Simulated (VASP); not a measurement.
# CoSi2 in VASP: notebook, part 2 of 2

VASP 6.6.1.

**6. Single point, PBEsol (uniaxial strain along a: -3.0 %, then relaxed in part)**

Contents of INCAR:

```
  PREC = Accurate
  ENCUT = 520
  EDIFF = 1E-7
  ISMEAR = 0
  SIGMA = 0.1
  LREAL = F
  LASPH = T
  NELM = 60
  ALGO = Normal
  ISIF = 2
  LWAVE = F
  LCHARG = F
  GGA = PS
  NBANDS = 26
```

Contents of KPOINTS:

```
Automatic mesh
0
Gamma
  10 10 8
```

Contents of POSCAR:

```
CoSi2
1.0
    2.5765662955      2.5765662955      0.0000000000
   -2.6637504214      2.6637504214      0.0000000000
    0.0000000000      0.0000000000      5.4114350193
Co Si
2 4
Direct
    0.0000000000      0.0000000000      0.0000000000
    0.5000000000      0.5000000000      0.5000000000
    0.0000000000      0.5000000000      0.7553187834
    0.5000000000      0.0000000000      0.7446812166
    0.5000000000      0.0000000000      0.2553187834
    0.0000000000      0.5000000000      0.2446812166
```

Potentials or basis: VASP PAW PBE potentials, release 64 (Co, Si).

The run is started by

```bash
cat potpaw_PBE.64/Co/POTCAR potpaw_PBE.64/Si/POTCAR > POTCAR
mpirun -np 1 vasp_std > vasp.out
```

OUTCAR:

```text
PREC = Accurate
   ENCUT = 520
   EDIFF = 1E-7
   ISMEAR = 0
   LREAL = F
   LASPH = T
   NELM = 60
   ISIF = 2
   GGA = PS

 ion  position               nearest neighbor table
   1  0.000  0.000  0.000-   4 2.29   5 2.29   4 2.29   5 2.29   3 2.30   6 2.30   3 2.30   6 2.30

   2  0.500  0.500  0.500-   3 2.29   6 2.29   3 2.29   6 2.29   4 2.30   5 2.30   5 2.30   4 2.30

   3  0.000  0.500  0.755-   2 2.29   2 2.29   1 2.30   1 2.30   4 2.62   4 2.62   4 2.62   4 2.62
                             6 2.65   6 2.76
   4  0.500  0.000  0.745-   1 2.29   1 2.29   2 2.30   2 2.30   3 2.62   3 2.62   3 2.62   3 2.62
                             5 2.65   5 2.76
   5  0.500  0.000  0.255-   1 2.29   1 2.29   2 2.30   2 2.30   6 2.62   6 2.62   6 2.62   6 2.62
                             4 2.65   4 2.76
   6  0.000  0.500  0.245-   2 2.29   2 2.29   1 2.30   1 2.30   5 2.62   5 2.62   5 2.62   5 2.62
                             3 2.65   3 2.76

  LATTYP: Found a simple orthorhombic cell.
 ALAT       =     3.6438149994
 B/A-ratio  =     1.0338373307
 C/A-ratio  =     1.4851014720

  Lattice vectors:

 A1 = (   2.5765662955,   2.5765662955,   0.0000000000)
 A2 = (  -2.6637504214,   2.6637504214,   0.0000000000)
 A3 = (   0.0000000000,   0.0000000000,   5.4114350193)

Analysis of symmetry for initial positions (statically):
=====================================================================
 Subroutine PRICEL returns following result:

  LATTYP: Found a body centered orthorhombic cell.
 ALAT       =     3.6438149994
 B/A-ratio  =     1.0338373307
 C/A-ratio  =     1.4851014720

  Lattice vectors:

 A1 = (   0.0435920630,  -2.6201583585,  -2.7057175096)
 A2 = (  -0.0435920630,   2.6201583585,  -2.7057175096)
 A3 = (   2.6201583584,  -0.0435920629,   2.7057175096)

   2 primitive cells build up your supercell.

 Routine SETGRP: Setting up the symmetry group for a
 simple orthorhombic supercell.
[... 147 lines left out ...]
   EFERMI =   0.00;   METHOD = LEGACY
   ISMEAR =     0;   SIGMA  =   0.10  broadening in eV -4-tet -1-fermi 0-gaus
   EFERMI_NEDOS =   21; number of points for ismear=-14 and -15
   IALGO  =     38    algorithm
   IMIX   =      4    mixing-type and parameters
     AMIX     =   0.40;   BMIX     =  1.00
     AMIX_MAG =   1.60;   BMIX_MAG =  1.00
  volume/ion in A,a.u.               =      12.38        83.55
  Fermi-wavevector in a.u.,A,eV,Ry     =   1.261659  2.384190 21.657533  1.591784
  Thomas-Fermi vector in A             =   2.395107
   LORBIT       =      0    0 simple, 1 ext, 2 COOP (PROOUT), +10 PAW based schemes
   GGA     = PS    functional components
   LHFCALC =     F    Hartree Fock is set to
   AEXX    =    0.0000 exact exchange contribution
   IVDW    =     0    specifies the selected vdW correction
   LEPSILON=     F    determine dielectric tensor
   LRPA    =     F    only Hartree local field effects (RPA)
 non-spin polarized calculation
 Gauss-broadening in eV      SIGMA  =   0.10
  energy-cutoff  :      520.00
  volume of cell :       74.28
 maximum number of plane-waves:      2032
 NGX is ok and might be reduce to    28

 number of electron      34.0000008 magnetization

 Free energy of the ion-electron system (eV)
  ---------------------------------------------------
  ext. energy  EPLUGINS =         0.00000000
  ---------------------------------------------------
  free energy    TOTEN  =       -41.93094296 eV

  energy without entropy =      -41.92274831  energy(sigma->0) =      -41.92684564

 E-fermi :  10.4574     XC(G=0): -12.0112

 val. band max:       10.4525907524   @ k =   0.1000   0.5000   0.2500
 cond. band min:      10.4587580205   @ k =   0.0000   0.1000   0.5000
 fundamental gap:      0.0061672681
 Fermi energy:        10.4573530599

 k-point     1 :       0.0000    0.0000    0.0000
  band No.  band energies     occupation
      1      -2.9314      2.00000
      2       0.9794      2.00000
      3       3.0030      2.00000
      4       4.2170      2.00000
      5       6.0717      2.00000
      6       6.2918      2.00000
[... 685 lines left out ...]
     25      18.9940      0.00000
     26      18.9940      0.00000

 [... further k-points ...]
[... 5 lines left out ...]
  --------------------------------------------------------------------------------------
  -------------------------------------------------------------------------------------
  Total        1.3567875      1.3567875      0.0604568      1.2871731      0.0000000      0.0000000
  in kB       29.2647706     29.2647706      1.3040026     27.7632469      0.0000000      0.0000000
  external PRESSURE =      19.9445146 kB  Pullay stress =       0.0000000 kB

 VOLUME and BASIS-vectors are now :
 -----------------------------------------------------------------------------
  energy-cutoff  :      520.00
  volume of cell :       74.28
      direct lattice vectors                 reciprocal lattice vectors
     2.576566296  2.576566296  0.000000000     0.194056718  0.194056718  0.000000000
    -2.663750421  2.663750421  0.000000000    -0.187705273  0.187705273  0.000000000
     0.000000000  0.000000000  5.411435019     0.000000000  0.000000000  0.184793866

 POSITION                                       TOTAL-FORCE (eV/Angst)
 -----------------------------------------------------------------------------------
      0.00000      0.00000      0.00000         0.000000     -0.000000     -0.000000
     -0.04359      2.62016      2.70572        -0.000000      0.000000     -0.000000
     -1.33188      1.33188      4.08736        -0.000000     -0.000000      0.001455
      1.28828      1.28828      4.02979        -0.000000     -0.000000     -0.001455
      1.28828      1.28828      1.38164        -0.000000      0.000000      0.001455
     -1.33188      1.33188      1.32408        -0.000000     -0.000000     -0.001455
 -----------------------------------------------------------------------------------
    total drift:                               -0.000000      0.000000      0.000000

  FREE ENERGIE OF THE ION-ELECTRON SYSTEM (eV)
  ---------------------------------------------------
  free  energy   TOTEN  =       -41.9309429646 eV

  energy  without entropy=      -41.9227483120  energy(sigma->0) =      -41.92684564
```

OSZICAR:

```text
N       E                     dE             d eps       ncg     rms          rms(c)
DAV:   1     0.190582500526E+03    0.19058E+03   -0.14065E+04  9360   0.133E+03
DAV:   2    -0.308174425925E+02   -0.22140E+03   -0.20761E+03  9398   0.291E+02
DAV:   3    -0.447547594809E+02   -0.13937E+02   -0.13336E+02 11730   0.848E+01
DAV:   4    -0.451872072997E+02   -0.43245E+00   -0.42983E+00 11684   0.142E+01
DAV:   5    -0.452030489524E+02   -0.15842E-01   -0.15829E-01 13060   0.275E+00    0.220E+01
DAV:   6    -0.521671371025E+02   -0.69641E+01   -0.61760E+01 11646   0.131E+02    0.249E+01
DAV:   7    -0.418775701258E+02    0.10290E+02   -0.28702E+01 11356   0.108E+02    0.601E+00
DAV:   8    -0.420683466277E+02   -0.19078E+00   -0.35881E+00 10886   0.953E+00    0.354E+00
DAV:   9    -0.419344970853E+02    0.13385E+00   -0.31335E-01 12164   0.895E+00    0.910E-01
DAV:  10    -0.419314237606E+02    0.30733E-02   -0.26439E-02 11830   0.123E+00    0.381E-01
DAV:  11    -0.419309958601E+02    0.42790E-03   -0.33517E-03 12686   0.851E-01    0.122E-01
DAV:  12    -0.419309664974E+02    0.29363E-04   -0.50399E-04 13748   0.352E-01    0.528E-02
DAV:  13    -0.419309437672E+02    0.22730E-04   -0.80382E-05 13526   0.133E-01    0.230E-02
DAV:  14    -0.419309428469E+02    0.92030E-06   -0.10074E-05 14296   0.276E-02    0.640E-03
DAV:  15    -0.419309429523E+02   -0.10538E-06   -0.36035E-07 10170   0.490E-03    0.281E-03
DAV:  16    -0.419309429646E+02   -0.12345E-07   -0.15152E-08  5722   0.973E-04
   1 F= -.41930943E+02 E0= -.41926846E+02  d E =-.819465E-02
```

Wall time 4.2 min (1 thread of Intel Xeon Platinum 8488C (Sapphire Rapids), shared host); peak memory 0.38 GiB.

What came out:

```yaml
Free_energy: -41.9309 eV
Pressure: 2.0 GPa
Band_gap_on_the_k_mesh: zero (bands 17 and 18 overlap by 3.36 eV)
```

Caveat: the cell differs from its parent crystal (uniaxial strain along a: -3.0 %, then relaxed in part); the PAW data sets were made with another functional, which shifts forces and pressure a little.

**7. Summary**

| cell | k mesh | smearing | gap on the mesh (eV) | pressure (GPa) |
| --- | --- | --- | --- | --- |
| a = 3.757, b = 3.757, c = 9.202 Å, angles 90.0, 90.0, 60.0°, 9 atoms, atomic positions A | 14 × 14 × 5 | gaussian 0.15 eV | none | 0.2 |
| a = 3.757, b = 3.757, c = 10.625 Å, 12 atoms, atomic positions B | 12 × 12 × 5 | gaussian 0.15 eV | none | 0.2 |
| a = 3.757, b = 3.757, c = 5.313 Å, 6 atoms, atomic positions C | 10 × 10 × 8 | gaussian 0.1 eV | none | 0.1 |
| a = 3.644, b = 3.785, c = 5.352 Å, 6 atoms, atomic positions D | 10 × 10 × 8 | gaussian 0.1 eV | none | 3.4 |
| a = 3.644, b = 3.767, c = 5.411 Å, 6 atoms, atomic positions E | 10 × 10 × 8 | gaussian 0.1 eV | none | 2.0 |

Alike in all rows: task single point; level PBEsol; potentials or basis VASP PAW PBE potentials, release 64 (Co, Si); no spin polarisation; cutoff (eV) 520.

Caveats: the PAW data sets were made with another functional, which shifts forces and pressure a little; an odd number of electrons without spin polarisation forces a metal (at least some runs); a magnetic or distorted state may lie lower (at least some runs); the cell stands under pressure (at least some runs).

Absolute energies hang on the potentials; compare differences alone.

The gap in the log of VASP goes by the Fermi energy; the results here count the filled bands.